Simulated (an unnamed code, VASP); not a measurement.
Two plane-wave programs on LiTaO3

```
Li Ta O
1.0
     2.59540    1.49846    4.64048
    -2.59540    1.49846    4.64048
     0.00000   -2.99691    4.64048
Li Ta O
2 2 6
Direct
  0.28175 0.28175 0.28175
  0.78175 0.78175 0.78175
  0.99976 0.99976 0.99976
  0.49976 0.49976 0.49976
  0.86209 0.61830 0.22629
  0.36209 0.72629 0.11830
  0.72629 0.11830 0.36209
  0.11830 0.36209 0.72629
  0.22629 0.86209 0.61830
  0.61830 0.22629 0.86209
```

Alike in both runs: functional PBE; k mesh 6 × 6 × 6; occupations gaussian, width 0.02 eV; no spin polarisation.

The unnamed code relaxed the structure, and its values are those at the end. VASP's run is a single point on that final structure, the one shown.

```csv
,VASP,unnamed code
version,VASP 6.6.1,unnamed code
potentials or method,"VASP PAW PBE potentials, release 64 (Li_sv, Ta_pv, O), cutoff 750 eV","scalar-relativistic, plane waves, PAW"
valence electrons in the cell,64,68
```

|  | VASP | unnamed code | unnamed code less VASP |
| --- | --- | --- | --- |
| gap on the k mesh at the Fermi level (eV) | 3.76 | 3.79 | +0.035 |
| least direct gap on the mesh (eV) | 3.78 | 3.81 | +0.035 |
| pressure (GPa) | 0.5 | 0.0 | -0.44 |
| rms of the force components (eV/Å) | 0.036 | 0.003 | -0.0327 |

VASP's potentials hold 64 valence electrons a cell and the unnamed code's 68, so a difference there can come from the potentials and not from the codes.

Neither program's run includes spin-orbit coupling.

How long it took:

- unnamed code: 141 s of wall time on 1 thread of an Intel Xeon at 2.5 GHz (Skylake/Cascade Lake), started by `dft run input.yaml --threads 1 --pin off --max-ram 2560MiB --backend cpu --events-out ev --progress --plain --runs-dir out`.

Each time is that of a single run on a shared host, so it is rough. The unnamed code's time covers its whole relaxation, of 5 steps. The unnamed code was a development build. These times show the scale of the cost.
